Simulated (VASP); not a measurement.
**B18AsN17 (a cell with a defect): relaxation of the atoms with PBE**

The system is B18AsN17 (a cell with a defect).

```
B As N
1.0
     7.49472    0.00000    0.00000
    -3.74736    6.49062    0.00000
     0.00000    0.00000    6.63570
B As N
18 1 17
Direct
  0.11111 0.22222 0.25000
  0.11111 0.55556 0.25000
  0.11111 0.88889 0.25000
  0.44444 0.22222 0.25000
  0.44444 0.55556 0.25000
  0.44444 0.88889 0.25000
  0.77778 0.22222 0.25000
  0.77778 0.55556 0.25000
  0.77778 0.88889 0.25000
  0.22222 0.11111 0.75000
  0.22222 0.44444 0.75000
  0.22222 0.77778 0.75000
  0.55556 0.11111 0.75000
  0.55556 0.44444 0.75000
  0.55556 0.77778 0.75000
  0.88889 0.11111 0.75000
  0.88889 0.44444 0.75000
  0.88889 0.77778 0.75000
  0.11111 0.22222 0.75000
  0.11111 0.55556 0.75000
  0.11111 0.88889 0.75000
  0.44444 0.22222 0.75000
  0.44444 0.55556 0.75000
  0.44444 0.88889 0.75000
  0.77778 0.22222 0.75000
  0.77778 0.55556 0.75000
  0.77778 0.88889 0.75000
  0.22222 0.11111 0.25000
  0.22222 0.44444 0.25000
  0.22222 0.77778 0.25000
  0.55556 0.11111 0.25000
  0.55556 0.44444 0.25000
  0.55556 0.77778 0.25000
  0.88889 0.11111 0.25000
  0.88889 0.44444 0.25000
  0.88889 0.77778 0.25000
```

```
Program                : VASP 6.6.1
Task                   : relaxation of the atoms
Functional             : PBE
Potentials or basis    : VASP PAW PBE potentials, release 64 (B, As, N)
Cutoff                 : 520 eV
k mesh                 : 3 × 3 × 3
Occupations            : fermi-dirac, width 0.01 eV
Spin                   : no spin polarisation
Dipole correction      : no
Further INCAR settings : LREAL = Auto; ALGO = Normal; EDIFF = 1e-07; IBRION = 2; EDIFFG = -0.03; NSW = 60
```

```yaml
Energy_gained_by_relaxing: 292.6 meV/atom
Ionic_steps: 15
Pressure_after_relaxing: 21.0 GPa
Largest_force_after_relaxing: 0.027 eV/Å
Band_gap_on_the_k_mesh: 2.74 eV
```

Forces in eV/Å, atoms in the order of the input:
```
B    0.000  0.000  0.000
B   -0.002  0.002  0.000
B    0.001 -0.002  0.000
B    0.002  0.001  0.000
B    0.002  0.002  0.000
B    0.000  0.000  0.000
B   -0.002  0.001  0.000
B    0.000  0.000  0.000
B   -0.001 -0.002  0.000
B   -0.014  0.008  0.000
B    0.000 -0.016  0.000
B    0.016  0.010  0.000
B    0.000 -0.019  0.000
B   -0.004 -0.002  0.000
B   -0.016  0.010  0.000
B    0.014  0.008  0.000
B    0.004 -0.002  0.000
B    0.000  0.005  0.000
As   0.000  0.000  0.000
N    0.026  0.003  0.000
N    0.016  0.021  0.000
N   -0.011 -0.024  0.000
N   -0.026  0.003  0.000
N    0.000  0.000  0.000
N    0.011 -0.024  0.000
N    0.000  0.000  0.000
N   -0.016  0.021  0.000
N   -0.005  0.003  0.000
N    0.000 -0.006  0.000
N    0.003  0.002  0.000
N    0.000 -0.004  0.000
N   -0.004 -0.002  0.000
N   -0.003  0.002  0.000
N    0.005  0.003  0.000
N    0.004 -0.002  0.000
N    0.000  0.004  0.000
```

Stress tensor (GPa, compression positive):
```
29.65  0.00  0.00
 0.00 29.65  0.00
 0.00  0.00  3.66
```

Step by step:
```csv
step,energy change (eV),largest force (eV/Å),pressure (GPa)
1,0.0000,28.3743,28.52
2,16.8738,10.6730,20.83
3,8.5723,6.1139,23.39
4,5.3338,7.3022,24.04
5,-7.2159,8.9996,22.47
6,-9.1591,4.3062,22.29
7,-9.4137,5.4613,21.86
8,-9.4376,5.2148,21.91
9,-5.2564,12.0498,24.56
10,-10.4770,1.0561,21.10
11,-10.4770,1.0289,21.10
12,-10.4777,1.1090,20.96
13,-10.5334,0.1481,20.99
14,-10.5317,0.2103,20.97
15,-10.5345,0.0265,20.98
```

Final structure:
```yaml
crystal:
  lattice:
    - [7.49472, 0.00000, 0.00000]
    - [-3.74736, 6.49062, 0.00000]
    - [0.00000, 0.00000, 6.63570]
  atoms:
    - { symbol: B, position: [0.11111, 0.22222, 0.25000] }
    - { symbol: B, position: [0.11125, 0.55544, 0.25000] }
    - { symbol: B, position: [0.11125, 0.88914, 0.25000] }
    - { symbol: B, position: [0.44419, 0.22209, 0.25000] }
    - { symbol: B, position: [0.44419, 0.55544, 0.25000] }
    - { symbol: B, position: [0.44444, 0.88889, 0.25000] }
    - { symbol: B, position: [0.77790, 0.22209, 0.25000] }
    - { symbol: B, position: [0.77778, 0.55556, 0.25000] }
    - { symbol: B, position: [0.77790, 0.88914, 0.25000] }
    - { symbol: B, position: [0.24427, 0.08907, 0.75000] }
    - { symbol: B, position: [0.24427, 0.48853, 0.75000] }
    - { symbol: B, position: [0.22298, 0.77816, 0.75000] }
    - { symbol: B, position: [0.55518, 0.11035, 0.75000] }
    - { symbol: B, position: [0.55795, 0.44564, 0.75000] }
    - { symbol: B, position: [0.55518, 0.77816, 0.75000] }
    - { symbol: B, position: [0.84480, 0.08907, 0.75000] }
    - { symbol: B, position: [0.88769, 0.44564, 0.75000] }
    - { symbol: B, position: [0.88769, 0.77538, 0.75000] }
    - { symbol: As, position: [0.11111, 0.22222, 0.75000] }
    - { symbol: N, position: [0.10934, 0.56520, 0.75000] }
    - { symbol: N, position: [0.10934, 0.87748, 0.75000] }
    - { symbol: N, position: [0.45586, 0.22399, 0.75000] }
    - { symbol: N, position: [0.45586, 0.56520, 0.75000] }
    - { symbol: N, position: [0.44444, 0.88889, 0.75000] }
    - { symbol: N, position: [0.76813, 0.22399, 0.75000] }
    - { symbol: N, position: [0.77778, 0.55556, 0.75000] }
    - { symbol: N, position: [0.76813, 0.87748, 0.75000] }
    - { symbol: N, position: [0.22241, 0.11092, 0.25000] }
    - { symbol: N, position: [0.22241, 0.44482, 0.25000] }
    - { symbol: N, position: [0.22224, 0.77778, 0.25000] }
    - { symbol: N, position: [0.55555, 0.11110, 0.25000] }
    - { symbol: N, position: [0.55557, 0.44445, 0.25000] }
    - { symbol: N, position: [0.55555, 0.77778, 0.25000] }
    - { symbol: N, position: [0.88852, 0.11092, 0.25000] }
    - { symbol: N, position: [0.88888, 0.44445, 0.25000] }
    - { symbol: N, position: [0.88888, 0.77776, 0.25000] }
```

Levels at points of the mesh, in eV from the valence-band top:
| k point | band 68 | band 69 | band 70 | band 71 | band 72 | band 73 | band 74 | band 75 | band 76 | band 77 |
| --- | --- | --- | --- | --- | --- | --- | --- | --- | --- | --- |
| (0.00, 0.00, 0.00) | -1.39 | -1.39 | -0.79 | -0.79 | -0.02 | 3.35 | 3.35 | 3.54 | 3.60 | 3.88 |

Wall time 24 min on 1 × NVIDIA H100 80GB with 1 thread of AMD EPYC 7R13 Processor (Zen 3) (shared host), peak memory 1.4 GiB.
